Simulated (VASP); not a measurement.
# B2W (P6/mmm) in VASP: a series of runs

Runs on B2W. Level: LDA. Tasks: electric field gradients.

Everything below comes from runs of VASP 6.6.1. Logs are shortened: lines on timing, memory, paths and dates and some standing lists are left out, and cuts for length are marked.

## Step 1: The cell of the first run

It takes space group P6/mmm (No. 191, hexagonal). The conventional cell has a = 3.020 Å, b = 3.020 Å, c = 2.989 Å, α = 90.00°, β = 90.00°, γ = 120.00°. B (site symmetry -6m2) has 3 B at 1.74 Å and 6 W at 2.30 Å within 2.3 Å. Within 3.1 Å of W (site symmetry 6/mmm) lie 12 B at 2.30 Å and 8 W at 2.99 to 3.02 Å.

## Step 2: Electric field gradients, LDA (zz strain of -2 %)

INCAR

```
SYSTEM = B2W
ALGO = Normal
EDIFF = 1E-8
ENCUT = 420
GGA_COMPAT = .False.
ISIF = 2
ISMEAR = -1
LASPH = .True.
LCHARG = .False.
LEFG = .True.
LREAL = .False.
LWAVE = .False.
NBANDS = 17
NELM = 120
PREC = Accurate
SIGMA = 0.05
```

KPOINTS

```
k-points
0
Gamma
  14 14 12
  0 0 0
```

POSCAR

```
B2W
1.0
    3.0200014205      0.0000000000      0.0000000000
   -1.5100007103      2.6153979496      0.0000000000
    0.0000000000      0.0000000000      2.9890000000
B W
2 1
Direct
    0.3333333333      0.6666666667      0.5000000000
    0.6666666667      0.3333333333      0.5000000000
    0.0000000000      0.0000000000      0.0000000000
```

Potentials or basis: VASP PAW LDA potentials, release 64 (B, W_sv).

The run is started by

```sh
> cat potpaw_LDA.64/B/POTCAR potpaw_LDA.64/W_sv/POTCAR > POTCAR
> mpirun -np 1 vasp_std > vasp.out
```

OUTCAR:

```text
SYSTEM = B2W
   EDIFF = 1E-8
   ENCUT = 420
   ISIF = 2
   ISMEAR = -1
   LASPH = .True.
   LREAL = .False.
   NELM = 120
   PREC = Accurate

 ion  position               nearest neighbor table
   1  0.333  0.667  0.500-   2 1.74   2 1.74   2 1.74   3 2.30   3 2.30   3 2.30   3 2.30   3 2.30
                             3 2.30
   2  0.667  0.333  0.500-   1 1.74   1 1.74   1 1.74   3 2.30   3 2.30   3 2.30   3 2.30   3 2.30
                             3 2.30
   3  0.000  0.000  0.000-   1 2.30   2 2.30   1 2.30   2 2.30   2 2.30   2 2.30   1 2.30   1 2.30
                             2 2.30   2 2.30   1 2.30   1 2.30

  LATTYP: Found a hexagonal cell.
 ALAT       =     3.0200014205
 C/A-ratio  =     0.9897346338

  Lattice vectors:

 A1 = (   3.0200014205,   0.0000000000,   0.0000000000)
 A2 = (  -1.5100007103,   2.6153979496,   0.0000000000)
 A3 = (   0.0000000000,   0.0000000000,   2.9890000000)

Analysis of symmetry for initial positions (statically):
=====================================================================
 Subroutine PRICEL returns:
 Original cell was already a primitive cell.

 Routine SETGRP: Setting up the symmetry group for a
 hexagonal supercell.

 Subroutine GETGRP returns: Found 24 space group operations
 (whereof 24 operations were pure point group operations)
 out of a pool of 24 trial point group operations.

The static configuration has the point symmetry D_6h.

Analysis of symmetry for dynamics (positions and initial velocities):
=====================================================================
 Subroutine PRICEL returns:
 Original cell was already a primitive cell.

 Routine SETGRP: Setting up the symmetry group for a
 hexagonal supercell.

 Subroutine GETGRP returns: Found 24 space group operations
 (whereof 24 operations were pure point group operations)
 out of a pool of 24 trial point group operations.

The dynamic configuration has the point symmetry D_6h.

 Subroutine INISYM returns: Found 24 space group operations
 (whereof 24 operations are pure point group operations),
 and found     1 'primitive' translations

----------------------------------------------------------------------------------------

                                     Primitive cell

  volume of cell :      23.6086

  direct lattice vectors                    reciprocal lattice vectors
     3.020001420  0.000000000  0.000000000     0.331125672  0.191175496  0.000000000
    -1.510000710  2.615397950  0.000000000     0.000000000  0.382350992  0.000000000
     0.000000000  0.000000000  2.989000000     0.000000000  0.000000000  0.334560054

  length of vectors
     3.020001420  3.020001421  2.989000000     0.382350992  0.382350992  0.334560054

  position of ions in fractional coordinates (direct lattice)
     0.333333333  0.666666667  0.500000000
     0.666666667  0.333333333  0.500000000
     0.000000000  0.000000000  0.000000000

  ion indices of the primitive-cell ions
   primitive index   ion index
                 1           1
                 2           2
                 3           3

----------------------------------------------------------------------------------------

 KPOINTS: k-points

Automatic generation of k-mesh.
 Grid dimensions read from file:
 generate k-points for:   14   14   12

 Generating k-lattice:

  Cartesian coordinates                     Fractional coordinates (reciprocal lattice)
     0.023651834  0.013655393  0.000000000     0.071428571 -0.000000000  0.000000000
     0.000000000  0.027310785  0.000000000     0.000000000  0.071428571  0.000000000
     0.000000000  0.000000000  0.027880004     0.000000000  0.000000000  0.083333333

  Length of vectors
     0.027310785  0.027310785  0.027880004

  Shift w.r.t. Gamma in fractional coordinates (k-lattice)
     0.000000000  0.000000000  0.000000000

 Subroutine IBZKPT returns following result:
 ===========================================

 Found    168 irreducible k-points:

 Following reciprocal coordinates:
            Coordinates               Weight
  0.000000  0.000000  0.000000      1.000000
  0.071429  0.000000  0.000000      6.000000
  0.142857  0.000000  0.000000      6.000000
  0.214286  0.000000  0.000000      6.000000
  0.285714  0.000000  0.000000      6.000000
  0.357143  0.000000  0.000000      6.000000
[... 16 lines left out ...]
  0.285714  0.285714  0.000000      6.000000
  0.357143  0.285714  0.000000      6.000000
 [... further k-points ...]
   k-points           NKPTS =    168   k-points in BZ     NKDIM =    168   number of bands    NBANDS=     17
   number of dos      NEDOS =    301   number of ions     NIONS =      3
   total plane-waves  NPLWV =   8000
   dimension x,y,z NGX =    20 NGY =   20 NGZ =   20
   dimension x,y,z NGXF=    40 NGYF=   40 NGZF=   40
   ions per type =               2   1
   NGX,Y,Z   is equivalent  to a cutoff of  11.01, 11.01, 11.12 a.u.
   NGXF,Y,Z  is equivalent  to a cutoff of  22.02, 22.02, 22.25 a.u.
 SYSTEM =  B2W
   PREC   = accura    normal or accurate (medium, high low for compatibility)
   ISTART =      0    job   : 0-new  1-cont  2-samecut
   ICHARG =      2    charge: 1-file 2-atom 10-const
   ISPIN  =      1    spin polarized calculation?
   LNONCOLLINEAR =      F non collinear calculations
   LSORBIT =      F    spin-orbit coupling
   LASPH  =      T    aspherical Exc in radial PAW
   ENCUT  =  420.0 eV  30.87 Ry    5.56 a.u.   5.05  5.05  4.99*2*pi/ulx,y,z
   NELM   =    120;   NELMIN=  2; NELMDL= -5     # of ELM steps
   EDIFF  = 0.1E-07   stopping-criterion for ELM
   LREAL  =      F    real-space projection
   EDIFFG = 0.1E-06   stopping-criterion for IOM
   NSW    =      0    number of steps for IOM
   IBRION =     -1    ionic relax: 0-MD 1-quasi-New 2-CG
   NFREE  =      0    steps in history (QN), initial steepest desc. (CG)
   ISIF   =      2    stress and relaxation
   ISYM   =      2    0-nonsym 1-usesym 2-fastsym
   POTIM  = 0.5000    time-step for ionic-motion
   TEBEG  =    0.0;   TEEND  =   0.0 temperature during run
   PSTRESS=    0.0 pullay stress
   NELECT =      20.0000    total number of electrons
   NUPDOWN=      -1.0000    fix difference up-down
   EMIN   =  10.00;   EMAX   =-10.00  energy-range for DOS
   EFERMI =   0.00;   METHOD = LEGACY
   ISMEAR =    -1;   SIGMA  =   0.05  broadening in eV -4-tet -1-fermi 0-gaus
   EFERMI_NEDOS =   21; number of points for ismear=-14 and -15
   IALGO  =     38    algorithm
   IMIX   =      4    mixing-type and parameters
     AMIX     =   0.40;   BMIX     =  1.00
     AMIX_MAG =   1.60;   BMIX_MAG =  1.00
  volume/ion in A,a.u.               =       7.87        53.11
  Fermi-wavevector in a.u.,A,eV,Ry     =   1.549035  2.927252 32.647306  2.399509
  Thomas-Fermi vector in A             =   2.653900
   LORBIT       =      0    0 simple, 1 ext, 2 COOP (PROOUT), +10 PAW based schemes
   GGA     = CA    functional components
   LHFCALC =     F    Hartree Fock is set to
   AEXX    =    0.0000 exact exchange contribution
   IVDW    =     0    specifies the selected vdW correction
   LEPSILON=     F    determine dielectric tensor
   LRPA    =     F    only Hartree local field effects (RPA)
 non-spin polarized calculation
  energy-cutoff  :      420.00
  volume of cell :       23.61
 maximum number of plane-waves:       471
   NGX = 11   NGY = 11   NGZ =  9

 number of electron      20.0000001 magnetization

 Free energy of the ion-electron system (eV)
  ---------------------------------------------------
  ext. energy  EPLUGINS =         0.00000000
  ---------------------------------------------------
  free energy    TOTEN  =       -29.13796381 eV

  energy without entropy =      -29.12718273  energy(sigma->0) =      -29.13257327

 E-fermi :  13.9842     XC(G=0): -14.2643

 val. band max:       13.9755859957   @ k =   0.0714   0.0000   0.3333
 cond. band min:      13.9922095081   @ k =   0.3571   0.2857   0.0833
 fundamental gap:      0.0166235125
 Fermi energy:        13.9841664256

 k-point     1 :       0.0000    0.0000    0.0000
  band No.  band energies     occupation
      1     -60.7151      2.00000
      2     -25.3146      2.00000
      3     -25.0757      2.00000
      4     -25.0757      2.00000
      5      -2.7972      2.00000
      6       7.4033      2.00000
[... 9 lines left out ...]
     16      17.5911      0.00000
     17      21.6102      0.00000
[... 441 lines left out ...]
 k-point    24 :       0.3571    0.2857    0.0000
  band No.  band energies     occupation
      1     -60.6721      2.00000
      2     -25.5625      2.00000
      3     -25.4675      2.00000
      4     -25.2058      2.00000
      5       2.6118      2.00000
      6       3.0877      2.00000
[... 9 lines left out ...]
     16      24.6508      0.00000
     17      25.7049      0.00000

 [... further k-points ...]
[... 5 lines left out ...]
  --------------------------------------------------------------------------------------
  -------------------------------------------------------------------------------------
  Total        3.8415348      3.8415348      7.3725730     -0.0000000     -0.0000000      0.0000000
  in kB      260.7020934    260.7020934    500.3326258     -0.0000000     -0.0000000      0.0000000
  external PRESSURE =     340.5789376 kB  Pullay stress =       0.0000000 kB

 VOLUME and BASIS-vectors are now :
 -----------------------------------------------------------------------------
  energy-cutoff  :      420.00
  volume of cell :       23.61
      direct lattice vectors                 reciprocal lattice vectors
     3.020001420  0.000000000  0.000000000     0.331125672  0.191175496  0.000000000
    -1.510000710  2.615397950  0.000000000     0.000000000  0.382350992  0.000000000
     0.000000000  0.000000000  2.989000000     0.000000000  0.000000000  0.334560054

 POSITION                                       TOTAL-FORCE (eV/Angst)
 -----------------------------------------------------------------------------------
     -0.00000      1.74360      1.49450        -0.000000      0.000000      0.000000
      1.51000      0.87180      1.49450         0.000000      0.000000      0.000000
      0.00000      0.00000      0.00000        -0.000000      0.000000      0.000000
 -----------------------------------------------------------------------------------
    total drift:                               -0.000000      0.000000      0.000000

  FREE ENERGIE OF THE ION-ELECTRON SYSTEM (eV)
  ---------------------------------------------------
  free  energy   TOTEN  =       -29.1379638050 eV

  energy  without entropy=      -29.1271827304  energy(sigma->0) =      -29.13257327

 Electric field gradients (V/A^2)
---------------------------------------------------------------------
 ion       V_xx      V_yy      V_zz      V_xy      V_xz      V_yz
---------------------------------------------------------------------
   1      -0.809    -0.809     1.618     0.000     0.000     0.000
   2      -0.809    -0.809     1.618     0.000     0.000     0.000
   3       0.748     0.749    -1.497     0.001     0.000    -0.000
---------------------------------------------------------------------

 Electric field gradients after diagonalization (V/A^2)
 (convention: |V_zz| > |V_xx| > |V_yy|)
----------------------------------------------------------------------
 ion       V_xx      V_yy      V_zz     asymmetry (V_yy - V_xx)/ V_zz
----------------------------------------------------------------------
   1      -0.809    -0.809     1.618       0.000
   2      -0.809    -0.809     1.618       0.000
   3       0.749     0.748    -1.497       0.001
----------------------------------------------------------------------

           NMR quadrupolar parameters

 Cq : quadrupolar parameter    Cq=e*Q*V_zz/h
 eta: asymmetry parameters     (V_yy - V_xx)/ V_zz
 Q  : nuclear electric quadrupole moment in mb (millibarn)
----------------------------------------------------------------------
 ion       Cq(MHz)       eta       Q (mb)
----------------------------------------------------------------------
   1       0.004       0.000       1.000
   2       0.004       0.000       1.000
   3      -0.004       0.001       1.000
----------------------------------------------------------------------
```

Run time: 32 s. Hardware: 1 thread of Intel Xeon 8481C, shared host; peak memory 0.16 GiB.

Results:

```yaml
Free_energy: -29.1380 eV
Pressure: 34.1 GPa
Band_gap_on_the_k_mesh: zero (bands 10 and 11 overlap by 5.09 eV)
Largest_electric_field_gradient_by_atom: B +1.6; W -1.5 V/Å²
```

Stress tensor (GPa, compression positive):
```
26.07  0.00  0.00
 0.00 26.07  0.00
 0.00  0.00 50.03
```

Levels at points of the mesh, in eV from the Fermi level:
```
           k point  band 7  band 8  band 9  band 10  band 11  band 12  band 13  band 14
(0.00, 0.00, 0.00)   -6.58   -6.32   -3.51     0.40     0.40     3.38     3.38     3.59
(0.50, 0.00, 0.00)   -6.59   -6.36   -5.62    -0.60     1.26     1.62     2.14     5.97
(0.00, 0.00, 0.50)   -4.00   -4.00   -3.14    -3.14    -2.80    -2.80     1.22     3.04
(0.50, 0.00, 0.50)   -8.43   -8.19   -5.10     1.99     2.40     3.34     5.32     5.62
```

Electric field gradients, principal values (V/Å²):
```tsv
atom	least	middle	greatest (by size)
1 B	-0.809	-0.809	1.618
2 B	-0.809	-0.809	1.618
3 W	0.748	0.749	-1.497
```

Caveat: the cell differs from its parent crystal (zz strain of -2 %); the stress differs along the axes, from 26 to 50 GPa; without QUAD_EFG the Cq values of the log hold for a quadrupole moment of 1 mb, not for the nuclei; spin-orbit coupling is left out, which moves the levels of the heavy elements.

## Step 3: Electric field gradients, LDA (equal xx and yy strain of +2 %)

INCAR

```
SYSTEM = B2W
ALGO = Normal ; EDIFF = 1E-8
ENCUT = 420 ; GGA = CA
GGA_COMPAT = .False. ; ISIF = 2
ISMEAR = -1 ; LASPH = .True.
LCHARG = .False. ; LEFG = .True.
LREAL = .False. ; LWAVE = .False.
NBANDS = 17 ; NELM = 120
PREC = Accurate ; SIGMA = 0.05
```

KPOINTS is that of step 2.

POSCAR

```
B2W
1.0
    3.0804014489      0.0000000000      0.0000000000
   -1.5402007245      2.6677059086      0.0000000000
    0.0000000000      0.0000000000      3.0500000000
B W
2 1
Direct
    0.3333333333      0.6666666667      0.5000000000
    0.6666666667      0.3333333333      0.5000000000
    0.0000000000      0.0000000000      0.0000000000
```

Potentials or basis: VASP PAW LDA potentials, release 64 (B, W_sv).

The run is started by

```sh
> cat potpaw_LDA.64/B/POTCAR potpaw_LDA.64/W_sv/POTCAR > POTCAR
> mpirun -np 1 vasp_std > vasp.out
```

OUTCAR:

```text
SYSTEM = B2W
   EDIFF = 1E-8
   ENCUT = 420
   GGA = CA
   ISIF = 2
   ISMEAR = -1
   LASPH = .True.
   LREAL = .False.
   NELM = 120
   PREC = Accurate

 ion  position               nearest neighbor table
   1  0.333  0.667  0.500-   2 1.78   2 1.78   2 1.78   3 2.34   3 2.34   3 2.34   3 2.34   3 2.34
                             3 2.34
   2  0.667  0.333  0.500-   1 1.78   1 1.78   1 1.78   3 2.34   3 2.34   3 2.34   3 2.34   3 2.34
                             3 2.34
   3  0.000  0.000  0.000-   1 2.34   2 2.34   1 2.34   2 2.34   2 2.34   2 2.34   1 2.34   1 2.34
                             2 2.34   2 2.34   1 2.34   1 2.34

  LATTYP: Found a hexagonal cell.
 ALAT       =     3.0804014489
 C/A-ratio  =     0.9901306861

  Lattice vectors:

 A1 = (   3.0804014489,   0.0000000000,   0.0000000000)
 A2 = (  -1.5402007245,   2.6677059086,   0.0000000000)
 A3 = (   0.0000000000,   0.0000000000,   3.0500000000)

[... 682 lines left out ...]
     0.000000000  0.000000000  3.050000000     0.000000000  0.000000000  0.327868852

 POSITION                                       TOTAL-FORCE (eV/Angst)
 -----------------------------------------------------------------------------------
     -0.00000      1.77847      1.52500         0.000000     -0.000000     -0.000000
      1.54020      0.88924      1.52500        -0.000000      0.000000      0.000000
      0.00000      0.00000      0.00000        -0.000000      0.000000      0.000000
 -----------------------------------------------------------------------------------
    total drift:                               -0.000000      0.000000      0.000000

  FREE ENERGIE OF THE ION-ELECTRON SYSTEM (eV)
  ---------------------------------------------------
  free  energy   TOTEN  =       -29.3234181158 eV

  energy  without entropy=      -29.3117700899  energy(sigma->0) =      -29.31759410

 Electric field gradients (V/A^2)
---------------------------------------------------------------------
 ion       V_xx      V_yy      V_zz      V_xy      V_xz      V_yz
---------------------------------------------------------------------
   1      -0.788    -0.788     1.575    -0.000     0.000    -0.000
   2      -0.788    -0.788     1.575    -0.000    -0.000     0.000
   3      -0.712    -0.712     1.424    -0.001    -0.000    -0.000
---------------------------------------------------------------------

 Electric field gradients after diagonalization (V/A^2)
 (convention: |V_zz| > |V_xx| > |V_yy|)
----------------------------------------------------------------------
 ion       V_xx      V_yy      V_zz     asymmetry (V_yy - V_xx)/ V_zz
----------------------------------------------------------------------
   1      -0.788    -0.788     1.575       0.000
   2      -0.788    -0.788     1.575       0.000
   3      -0.713    -0.711     1.424       0.001
----------------------------------------------------------------------

           NMR quadrupolar parameters

 Cq : quadrupolar parameter    Cq=e*Q*V_zz/h
 eta: asymmetry parameters     (V_yy - V_xx)/ V_zz
 Q  : nuclear electric quadrupole moment in mb (millibarn)
----------------------------------------------------------------------
 ion       Cq(MHz)       eta       Q (mb)
----------------------------------------------------------------------
   1       0.004       0.000       1.000
   2       0.004       0.000       1.000
   3       0.003       0.001       1.000
----------------------------------------------------------------------
```

OSZICAR:

```text
N       E                     dE             d eps       ncg     rms          rms(c)
DAV:   1     0.102911637696E+03    0.10291E+03   -0.90810E+03  5720   0.110E+03
DAV:   2    -0.294972322946E+02   -0.13241E+03   -0.12892E+03  6575   0.309E+02
DAV:   3    -0.327464212936E+02   -0.32492E+01   -0.32093E+01  6886   0.465E+01
DAV:   4    -0.327640235943E+02   -0.17602E-01   -0.17587E-01  6869   0.349E+00
DAV:   5    -0.327641173880E+02   -0.93794E-04   -0.93789E-04  7005   0.264E-01    0.342E+01
DAV:   6    -0.293732690140E+02    0.33908E+01   -0.13938E+01  6510   0.261E+01    0.911E+00
DAV:   7    -0.293421066017E+02    0.31162E-01   -0.31950E-01  6033   0.471E+00    0.615E+00
DAV:   8    -0.293237890370E+02    0.18318E-01   -0.12837E-02  7041   0.116E+00    0.315E-01
DAV:   9    -0.293234331485E+02    0.35589E-03   -0.56931E-04  6365   0.237E-01    0.441E-02
DAV:  10    -0.293234173574E+02    0.15791E-04   -0.55761E-05  7025   0.634E-02    0.883E-03
DAV:  11    -0.293234180894E+02   -0.73201E-06   -0.20361E-06  6117   0.129E-02    0.353E-03
DAV:  12    -0.293234181246E+02   -0.35222E-07   -0.44190E-07  6780   0.465E-03    0.595E-04
DAV:  13    -0.293234181158E+02    0.88489E-08   -0.29472E-08  6223   0.117E-03
   1 F= -.29323418E+02 E0= -.29317594E+02  d E =-.116480E-01
```

Wall time 31 s (1 thread of Intel Xeon 8481C, shared host); peak memory 0.17 GiB.

Results:

- Free energy: -29.3234 eV
- Pressure: 7.7 GPa
- Band gap on the k mesh: zero (bands 10 and 11 overlap by 4.66 eV)
- Largest electric field gradient by atom: B +1.6; W +1.4 V/Å²

Levels at points of the mesh, in eV from the Fermi level:
```csv
k point,band 7,band 8,band 9,band 10,band 11,band 12,band 13,band 14
"(0.00, 0.00, 0.00)",-6.18,-5.88,-3.38,0.33,0.33,3.28,3.28,3.36
"(0.50, 0.00, 0.00)",-6.16,-5.98,-5.38,-0.58,1.13,1.62,1.94,5.83
"(0.00, 0.00, 0.50)",-3.74,-3.74,-2.92,-2.92,-2.60,-2.60,1.08,3.09
"(0.50, 0.00, 0.50)",-7.96,-7.71,-4.99,1.78,2.15,3.11,4.78,5.21
```

Electric field gradients, principal values (V/Å²):
| atom | least | middle | greatest (by size) |
| --- | --- | --- | --- |
| 1 B | -0.788 | -0.788 | 1.575 |
| 2 B | -0.788 | -0.788 | 1.575 |
| 3 W | -0.711 | -0.713 | 1.424 |

Caveat: the cell differs from its parent crystal (equal xx and yy strain of +2 %); the stress differs along the axes, from 0 to 22 GPa; without QUAD_EFG the Cq values of the log hold for a quadrupole moment of 1 mb, not for the nuclei; spin-orbit coupling is left out, which moves the levels of the heavy elements.
